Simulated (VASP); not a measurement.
# Zr2S3 (Cm) in VASP: further runs

Zr2S3 is run at these levels: PBE; tasks: relaxation of cell and atoms, single point.

All numbers are computed with VASP 6.6.1; they aren't measurements. Logs are shortened: lines on timing, memory, paths and dates and some standing lists are left out, and cuts for length are marked.

### 1 The cell of the first run

It takes space group Cm (No. 8, monoclinic). Conventional cell: a = 9.182 Å, b = 3.466 Å, c = 6.684 Å, α = 90.00°, β = 112.19°, γ = 90.00°. Within 3.6 Å of Zr (site symmetry m) lie 6 S at 2.54 to 2.70 Å and 5 Zr at 3.47 to 3.58 Å. Within 3.6 Å of Zr (site symmetry m) lie 7 S at 2.58 to 2.69 Å and 5 Zr at 3.47 to 3.58 Å. Within 3.5 Å of S (site symmetry m) lie 4 Zr at 2.54 to 2.69 Å and 8 S at 3.09 to 3.47 Å. Within 3.6 Å of S (site symmetry m) lie 5 Zr at 2.63 to 2.70 Å and 8 S at 3.23 to 3.56 Å. Within 3.6 Å of S (site symmetry m) lie 4 Zr at 2.56 to 2.67 Å and 8 S at 3.09 to 3.56 Å.

The cell was generated, and may not be a known phase.

### 2 Relaxation of cell and atoms, PBE

INCAR reads:

```
SYSTEM = Zr2S3
PREC     = Accurate       ! precision mode
ENCUT    = 600            ! plane-wave cutoff, eV
EDIFF    = 1E-6           ! SCF threshold, eV
ISMEAR   = 0              ! smearing method
SIGMA    = 0.1            ! smearing width, eV
LREAL    = .False.        ! projectors in reciprocal space
LASPH    = .True.         ! aspherical terms in the spheres
NELM     = 100            ! most SCF steps
ALGO     = Normal         ! electronic algorithm
ISIF     = 3              ! what is computed and relaxed
LWAVE    = .False.        ! write WAVECAR
LCHARG   = .False.        ! write CHGCAR
GGA      = PE             ! functional
IBRION   = 2              ! ionic algorithm
NSW      = 90             ! ionic steps
EDIFFG   = -0.04          ! ionic threshold
```

KPOINTS reads:

```
Automatic mesh
0
Gamma
  6 6 4
  0 0 0
```

POSCAR reads:

```
Zr2S3
1.0
    4.5910032096     -1.7329296390      0.0000000000
    4.5910032096      1.7329296390      0.0000000000
   -2.5246839575      0.0000000000      6.1883328292
Zr S
2 3
Direct
    0.3375224894      0.3375224894      0.4908878117
    0.1614656551      0.1614656551      0.8824943978
    0.4590469166      0.4590469166      0.9011913983
    0.6409856886      0.6409856886      0.5707529868
    0.8112061190      0.8112061190      0.1975468668
```

Potentials or basis: VASP PAW PBE potentials, release 64 (Zr_sv, S).

The run is started by

```bash
cat potpaw_PBE.64/Zr_sv/POTCAR potpaw_PBE.64/S/POTCAR > POTCAR
mpirun -np 1 vasp_std > vasp.out
```

OUTCAR:

```text
SYSTEM = Zr2S3
   PREC = Accurate
   ENCUT = 600
   EDIFF = 1E-6
   ISMEAR = 0
   LREAL = .False.
   LASPH = .True.
   NELM = 100
   ISIF = 3
   GGA = PE
   IBRION = 2
   NSW = 90
   EDIFFG = -0.04

 ion  position               nearest neighbor table
   1  0.338  0.338  0.491-   3 2.54   5 2.56   5 2.56   4 2.63   4 2.70   4 2.70   2 3.56   2 3.58
                             2 3.58   2 3.77
   2  0.161  0.161  0.882-   3 2.58   3 2.58   4 2.66   4 2.66   5 2.67   5 2.67   3 2.69   1 3.56
                             1 3.58   1 3.58   1 3.77
   3  0.459  0.459  0.901-   1 2.54   2 2.58   2 2.58   2 2.69
   4  0.641  0.641  0.571-   1 2.63   2 2.66   2 2.66   1 2.70   1 2.70
   5  0.811  0.811  0.198-   1 2.56   1 2.56   2 2.67   2 2.67

  LATTYP: Found a base centered monoclinic cell.
 ALAT       =     9.1820064192
 B/A-ratio  =     0.3774620840
 C/A-ratio  =     0.7278936256
 COS(beta)  =    -0.3777474247

  Lattice vectors:

 A1 = (   4.5910032096,  -1.7329296390,   0.0000000000)
 A2 = (   4.5910032096,   1.7329296390,   0.0000000000)
 A3 = (  -2.5246839575,   0.0000000000,   6.1883328292)

Analysis of symmetry for initial positions (statically):
=====================================================================
 Subroutine PRICEL returns:
 Original cell was already a primitive cell.

 Routine SETGRP: Setting up the symmetry group for a
 base centered monoclinic supercell.

 Subroutine GETGRP returns: Found  2 space group operations
 (whereof  2 operations were pure point group operations)
 out of a pool of  4 trial point group operations.

The static configuration has the point symmetry C_1h.

Analysis of symmetry for dynamics (positions and initial velocities):
=====================================================================
 Subroutine PRICEL returns:
 Original cell was already a primitive cell.

 Routine SETGRP: Setting up the symmetry group for a
 base centered monoclinic supercell.

 Subroutine GETGRP returns: Found  2 space group operations
 (whereof  2 operations were pure point group operations)
 out of a pool of  4 trial point group operations.

The dynamic configuration has the point symmetry C_1h.

 Subroutine INISYM returns: Found  2 space group operations
 (whereof  2 operations are pure point group operations),
 and found     1 'primitive' translations

----------------------------------------------------------------------------------------

                                     Primitive cell

  volume of cell :      98.4673

  direct lattice vectors                    reciprocal lattice vectors
     4.591003210 -1.732929639  0.000000000     0.108908658 -0.288528737  0.044431990
     4.591003210  1.732929639  0.000000000     0.108908658  0.288528737  0.044431990
    -2.524683958  0.000000000  6.188332829     0.000000000  0.000000000  0.161594411

  length of vectors
     4.907173892  4.907173892  6.683523943     0.311583263  0.311583263  0.161594411

  position of ions in fractional coordinates (direct lattice)
     0.337522489  0.337522489  0.490887812
     0.161465655  0.161465655  0.882494398
     0.459046917  0.459046917  0.901191398
     0.640985689  0.640985689  0.570752987
     0.811206119  0.811206119  0.197546867

  ion indices of the primitive-cell ions
   primitive index   ion index
                 1           1
                 2           2
                 3           3
                 4           4
                 5           5

----------------------------------------------------------------------------------------

 KPOINTS: Automatic mesh

Automatic generation of k-mesh.
 Grid dimensions read from file:
[... 73 lines left out ...]
   POTIM  = 0.5000    time-step for ionic-motion
   TEBEG  =    0.0;   TEEND  =   0.0 temperature during run
   PSTRESS=    0.0 pullay stress
   NELECT =      42.0000    total number of electrons
   NUPDOWN=      -1.0000    fix difference up-down
   EMIN   =  10.00;   EMAX   =-10.00  energy-range for DOS
   EFERMI =   0.00;   METHOD = LEGACY
   ISMEAR =     0;   SIGMA  =   0.10  broadening in eV -4-tet -1-fermi 0-gaus
   EFERMI_NEDOS =   21; number of points for ismear=-14 and -15
   IALGO  =     38    algorithm
   IMIX   =      4    mixing-type and parameters
     AMIX     =   0.40;   BMIX     =  1.00
     AMIX_MAG =   1.60;   BMIX_MAG =  1.00
  volume/ion in A,a.u.               =      19.69       132.90
  Fermi-wavevector in a.u.,A,eV,Ry     =   1.232331  2.328767 20.662331  1.518638
  Thomas-Fermi vector in A             =   2.367105
   LORBIT       =      0    0 simple, 1 ext, 2 COOP (PROOUT), +10 PAW based schemes
   GGA     = PE    functional components
   LHFCALC =     F    Hartree Fock is set to
   AEXX    =    0.0000 exact exchange contribution
   IVDW    =     0    specifies the selected vdW correction
   LEPSILON=     F    determine dielectric tensor
   LRPA    =     F    only Hartree local field effects (RPA)
 conjugate gradient relaxation of ions
 non-spin polarized calculation
 Gauss-broadening in eV      SIGMA  =   0.10
  energy-cutoff  :      600.00
  volume of cell :       98.47
 maximum number of plane-waves:      3310
   NGX = 19   NGY = 19   NGZ = 27

--------------------------------------- Ionic step        1  -------------------------------------------

 number of electron      42.0000000 magnetization

 Free energy of the ion-electron system (eV)
  ---------------------------------------------------
  ext. energy  EPLUGINS =         0.00000000
  ---------------------------------------------------
  free energy    TOTEN  =       -37.30197456 eV

  energy without entropy =      -37.29905585  energy(sigma->0) =      -37.30051521

------------------------ aborting loop because EDIFF is reached ----------------------------------------

  FORCE on cell =-STRESS in cart. coord.  units (eV):
  Direction    XX          YY          ZZ          XY          YZ          ZX
  --------------------------------------------------------------------------------------
  -------------------------------------------------------------------------------------
  Total        0.2178757     -0.3229768     -0.0061658      0.0000000      0.0000000      0.0026004
  in kB        3.5450886     -5.2552061     -0.1003241      0.0000000      0.0000000      0.0423109
  external PRESSURE =      -0.6034805 kB  Pullay stress =       0.0000000 kB

 VOLUME and BASIS-vectors are now :
 -----------------------------------------------------------------------------
  energy-cutoff  :      600.00
  volume of cell :       98.47
      direct lattice vectors                 reciprocal lattice vectors
     4.591003210 -1.732929639  0.000000000     0.108908658 -0.288528737  0.044431990
     4.591003210  1.732929639  0.000000000     0.108908658  0.288528737  0.044431990
    -2.524683958  0.000000000  6.188332829     0.000000000  0.000000000  0.161594411

 POSITION                                       TOTAL-FORCE (eV/Angst)
 -----------------------------------------------------------------------------------
      1.85980      0.00000      3.03778         0.078633      0.000000     -0.026462
     -0.74544      0.00000      5.46117        -0.030644      0.000000      0.025320
      1.93975      0.00000      5.57687         0.040157      0.000000     -0.012146
      4.44456      0.00000      3.53201        -0.086136      0.000000      0.024161
      6.94976      0.00000      1.22249        -0.002010      0.000000     -0.010873
 -----------------------------------------------------------------------------------
    total drift:                                0.000164      0.000000      0.000070

  FREE ENERGIE OF THE ION-ELECTRON SYSTEM (eV)
  ---------------------------------------------------
  free  energy   TOTEN  =       -37.3019745616 eV

  energy  without entropy=      -37.2990558534  energy(sigma->0) =      -37.30051521

--------------------------------------- Ionic step        2  -------------------------------------------

 number of electron      42.0000000 magnetization

 Free energy of the ion-electron system (eV)
  ---------------------------------------------------
  ext. energy  EPLUGINS =         0.00000000
  ---------------------------------------------------
  free energy    TOTEN  =       -37.30337615 eV

  energy without entropy =      -37.30035598  energy(sigma->0) =      -37.30186607

 E-fermi :   8.0415     XC(G=0): -10.5500

 val. band max:        8.0111356396   @ k =  -0.3333   0.3333   0.0000
 cond. band min:       8.1096648602   @ k =  -0.3333  -0.3333   0.2500
 fundamental gap:      0.0985292206
 Fermi energy:         8.0414879250

 k-point     1 :       0.0000    0.0000    0.0000
  band No.  band energies     occupation
      1     -41.6401      2.00000
      2     -41.5686      2.00000
      3     -19.8060      2.00000
      4     -19.7553      2.00000
      5     -19.6480      2.00000
      6     -19.6236      2.00000
[... 661 lines left out ...]
     24      10.0181      0.00000
     25      10.4649      0.00000

 [... further k-points ...]

------------------------ aborting loop because EDIFF is reached ----------------------------------------

  FORCE on cell =-STRESS in cart. coord.  units (eV):
  Direction    XX          YY          ZZ          XY          YZ          ZX
  --------------------------------------------------------------------------------------
  -------------------------------------------------------------------------------------
  Total        0.1152765      0.0429155      0.0753161      0.0000000      0.0000000      0.0056342
  in kB        1.8777104      0.6990397      1.2268057      0.0000000      0.0000000      0.0917740
  external PRESSURE =       1.2678519 kB  Pullay stress =       0.0000000 kB

 VOLUME and BASIS-vectors are now :
 -----------------------------------------------------------------------------
  energy-cutoff  :      600.00
  volume of cell :       98.36
      direct lattice vectors                 reciprocal lattice vectors
     4.600654324 -1.727529394  0.000115187     0.108679081 -0.289430676  0.044431907
     4.600654324  1.727529394  0.000115187     0.108679081  0.289430676  0.044431907
    -2.529836041  0.000000000  6.187901338    -0.000004046  0.000000000  0.161604025

 POSITION                                       TOTAL-FORCE (eV/Angst)
 -----------------------------------------------------------------------------------
      1.86758      0.00000      3.03637         0.036232      0.000000      0.006220
     -0.74835      0.00000      5.46205        -0.004815      0.000000      0.013547
      1.94591      0.00000      5.57600         0.005356      0.000000     -0.004595
      4.44983      0.00000      3.53308        -0.039732      0.000000      0.002331
      6.96430      0.00000      1.22206         0.002958      0.000000     -0.017503
 -----------------------------------------------------------------------------------
    total drift:                               -0.000110      0.000000     -0.000565

  FREE ENERGIE OF THE ION-ELECTRON SYSTEM (eV)
  ---------------------------------------------------
  free  energy   TOTEN  =       -37.3033761527 eV

  energy  without entropy=      -37.3003559818  energy(sigma->0) =      -37.30186607

 reached required accuracy - stopping structural energy minimisation
```

Run time: 3.7 min. Hardware: 1 thread of Intel Xeon Platinum 8488C (Sapphire Rapids), shared host; peak memory 0.35 GiB.

Results:

| Item | Value |
| --- | --- |
| Free energy | -37.3034 eV |
| Relaxed volume | 19.67 Å³/atom |
| Relaxed cell | a = 4.914 Å, b = 4.914 Å, c = 6.685 Å, α = 110.75°, β = 110.75°, γ = 41.16° |
| Space group after relaxing (to 0.1 Å) | Cm (No. 8) |
| Energy gained by relaxing | 0.3 meV/atom |
| Ionic steps | 2 |
| Pressure after relaxing | 0.1 GPa |
| Largest force after relaxing | 0.040 eV/Å |
| Band gap on the k mesh | zero (bands 21 and 22 overlap by 0.18 eV) |

Forces on the atoms (eV/Å):
```
Zr   0.036  0.000  0.006
Zr  -0.005  0.000  0.014
S    0.005  0.000 -0.005
S   -0.040  0.000  0.002
S    0.003  0.000 -0.018
```

Stress tensor (GPa, compression positive):
```
0.19 0.00 0.01
0.00 0.07 0.00
0.01 0.00 0.12
```

The path:
| step | energy change (eV) | largest force (eV/Å) | pressure (GPa) | volume (Å³) |
| --- | --- | --- | --- | --- |
| 1 | 0.0000 | 0.0895 | -0.06 | 98.47 |
| 2 | -0.0014 | 0.0398 | 0.13 | 98.36 |

Final structure:
```yaml
crystal:
  lattice:
    - [4.60065, -1.72753, 0.00012]
    - [4.60065, 1.72753, 0.00012]
    - [-2.52984, 0.00000, 6.18790]
  atoms:
    - { symbol: Zr, position: [0.33788, 0.33788, 0.49068] }
    - { symbol: Zr, position: [0.16136, 0.16136, 0.88269] }
    - { symbol: S, position: [0.45923, 0.45923, 0.90110] }
    - { symbol: S, position: [0.64058, 0.64058, 0.57094] }
    - { symbol: S, position: [0.81117, 0.81117, 0.19746] }
```

Levels at points of the mesh, in eV from the Fermi level:
| k point | band 17 | band 18 | band 19 | band 20 | band 21 | band 22 | band 23 | band 24 | band 25 |
| --- | --- | --- | --- | --- | --- | --- | --- | --- | --- |
| (0.00, 0.00, 0.00) | -3.02 | -2.57 | -2.42 | -2.06 | -0.97 | 0.42 | 1.05 | 1.47 | 2.01 |
| (0.50, 0.00, 0.00) | -3.86 | -3.50 | -2.89 | -1.71 | -0.78 | 0.83 | 1.71 | 2.41 | 2.52 |
| (0.50, 0.50, 0.00) | -3.08 | -2.66 | -2.24 | -2.13 | -1.13 | 0.70 | 1.03 | 1.57 | 1.69 |
| (0.00, 0.00, 0.50) | -3.41 | -3.21 | -2.85 | -2.48 | -1.11 | 0.83 | 1.74 | 1.98 | 2.40 |
| (0.50, 0.00, 0.50) | -4.04 | -3.35 | -3.14 | -2.25 | -0.20 | 0.71 | 2.23 | 2.36 | 2.65 |
| (0.50, 0.50, 0.50) | -3.15 | -3.05 | -2.15 | -2.07 | -0.65 | -0.21 | 1.03 | 1.63 | 1.86 |

### 3 Single point, PBE

INCAR reads:

```
ALGO = Normal
EDIFF = 1E-6
ENCUT = 520
GGA = PE
ISIF = 2
ISMEAR = 0
LASPH = True
LCHARG = True
LELF = True
LREAL = False
LVHAR = True
LWAVE = False
NBANDS = 29
NELM = 100
PREC = Accurate
SIGMA = 0.1
```

KPOINTS reads:

```
k-points
0
Gamma
  12 12 6
```

POSCAR reads:

```
Zr2S3
1.0
    4.6022672579     -1.7280559296      0.0014381173
    4.6022672579      1.7280559296      0.0014381173
   -2.5286816529      0.0000000000      6.1942305625
Zr S
2 3
Direct
    0.3383081614      0.3383081614      0.4907726425
    0.1612419065      0.1612419065      0.8827722986
    0.4590326883      0.4590326883      0.9007534938
    0.6406565759      0.6406565759      0.5712992210
    0.8109875366      0.8109875366      0.1972758055
```

Potentials or basis: VASP PAW PBE potentials, release 64 (Zr_sv, S).

The run is started by

```bash
cat potpaw_PBE.64/Zr_sv/POTCAR potpaw_PBE.64/S/POTCAR > POTCAR
mpirun -np 1 vasp_std > vasp.out
```

Run time: 13 min. Hardware: 1 thread of Intel Xeon Platinum 8488C (Sapphire Rapids), shared host; peak memory 0.67 GiB.

Results (log left out):

```yaml
Free_energy: -37.2975 eV
Pressure: 0.0 GPa
Largest_force: 0.008 eV/Å
Band_gap_on_the_k_mesh: zero (bands 21 and 22 overlap by 0.18 eV)
```

Forces on the atoms (eV/Å):
```
Zr   0.000  0.000  0.008
Zr   0.001  0.000 -0.006
S   -0.003  0.000  0.006
S   -0.001  0.000 -0.005
S    0.003  0.000 -0.004
```

Levels at points of the mesh, in eV from the Fermi level:
| k point | band 19 | band 20 | band 21 | band 22 | band 23 | band 24 |
| --- | --- | --- | --- | --- | --- | --- |
| (0.00, 0.00, 0.00) | -2.39 | -2.03 | -0.94 | 0.44 | 1.08 | 1.49 |
| (0.50, 0.00, 0.00) | -2.86 | -1.68 | -0.74 | 0.86 | 1.74 | 2.43 |
| (0.50, 0.50, 0.00) | -2.21 | -2.10 | -1.11 | 0.74 | 1.06 | 1.60 |
| (0.00, 0.00, 0.50) | -2.82 | -2.44 | -1.08 | 0.86 | 1.77 | 2.01 |
| (0.50, 0.00, 0.50) | -3.11 | -2.22 | -0.17 | 0.75 | 2.25 | 2.39 |
| (0.50, 0.50, 0.50) | -2.12 | -2.04 | -0.62 | -0.18 | 1.06 | 1.65 |

The gap in the log of VASP goes by the Fermi energy; the results here count the filled bands.